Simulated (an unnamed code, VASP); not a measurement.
**Zn2CdO3 in VASP and in the unnamed code**

INCAR

```
PREC = Accurate ; ENCUT = 520
EDIFF = 1E-6 ; ISMEAR = 0
SIGMA = 0.1 ; LREAL = False
LASPH = True ; NELM = 150
ALGO = Normal ; ISIF = 2
LWAVE = False ; LCHARG = False
ISPIN = 2 ; MAGMOM = 0 0 0 1 1 1
LORBIT = 11 ; GGA = PE
NBANDS = 40
```

The input KPOINTS:

```
regular mesh
0
Gamma
  4 4 4
```

The input POSCAR:

```
Zn2CdO3
1.0
   -2.8644980700      2.8644980700      3.0062692400
    2.8644980700     -2.8644980700      3.0062692400
    2.8644980700      2.8644980700     -3.0062692400
Zn Cd O
2 1 3
Direct
    0.9892388500      0.4892388500      0.5000000000
    0.5107611500      0.0107611500      0.5000000000
    0.5000000000      0.5000000000      0.0000000000
    0.0000000000      0.0000000000      0.0000000000
    0.2500000000      0.7500000000      0.5000000000
    0.7500000000      0.2500000000      0.5000000000
```

Input for the unnamed code:

```yaml
crystal:
  lattice:
    - [-2.86449807, 2.86449807, 3.00626924]
    - [2.86449807, -2.86449807, 3.00626924]
    - [2.86449807, 2.86449807, -3.00626924]
  atoms:
    - { symbol: Zn, position: [0.98923885, 0.48923885, 0.5] }
    - { symbol: Zn, position: [0.51076115, 0.01076115, 0.5] }
    - { symbol: Cd, position: [0.5, 0.5, 0.0] }
    - { symbol: O, position: [0.0, 0.0, 0.0], spin: 1.0 }
    - { symbol: O, position: [0.25, 0.75, 0.5], spin: 1.0 }
    - { symbol: O, position: [0.75, 0.25, 0.5], spin: 1.0 }
basis:
  ecutwfc: 420
kpoints:
  mp_grid: { grid: [4, 4, 4] }
hamiltonian:
  xc: pbe
scf:
  occupations: { method: gaussian, width: 0.1 }
  lower_state_search: "off"
output:
  forces: true
  stress: true
  eigenvalues: true
  populations: true
magnetization:
  spin_polarized: true
```

Alike in both runs: task single point; functional PBE; k mesh 4 × 4 × 4; occupations gaussian, width 0.1 eV; collinear spin.

```csv
,VASP,unnamed code
version,VASP 6.6.1,unnamed code
potentials or method,"VASP PAW PBE potentials, release 64 (Zn, Cd, O)","scalar-relativistic, plane waves, PAW"
plane-wave cutoff (eV),520,420
valence electrons in the cell,54,62
```

VASP gave:

- gap on the k mesh at the Fermi level (eV): none
- rms of the force components (eV/Å): 3.843
- net moment per atom (μB): 0.15
- size of the moment on the site where the two differ most (μB): 0.69

Problem. Which values does the unnamed code return?

Solution. gap on the k mesh at the Fermi level (eV): none; rms of the force components (eV/Å): 3.663; net moment per atom (μB): 0.15; size of the moment on the site where the two differ most (μB): 0.86.

Site moments also hang on the region over which each program counts them. Atom by atom the forces differ by 0.180 eV/Å (rms over components). A gap of «none» marks a metal or a gap that the smearing closes. VASP's potentials hold 54 valence electrons a cell and the unnamed code's 62, so a difference there can come from the potentials and not from the codes.

The k mesh is coarse, so the values compare programs but aren't converged.

How long it took:

- unnamed code: 32 s of wall time on 1 thread of an Intel Xeon at 2.5 GHz (Skylake/Cascade Lake), started by `dft run input.yaml --threads 1 --pin off --max-ram 2560MiB --backend cpu --events-out ev --progress --plain --runs-dir out`.

Each time is that of a single run on a host shared with other jobs, which can slow it. A run may also have computed things that aren't shown. The unnamed code was a development build. These times show the scale of the cost.
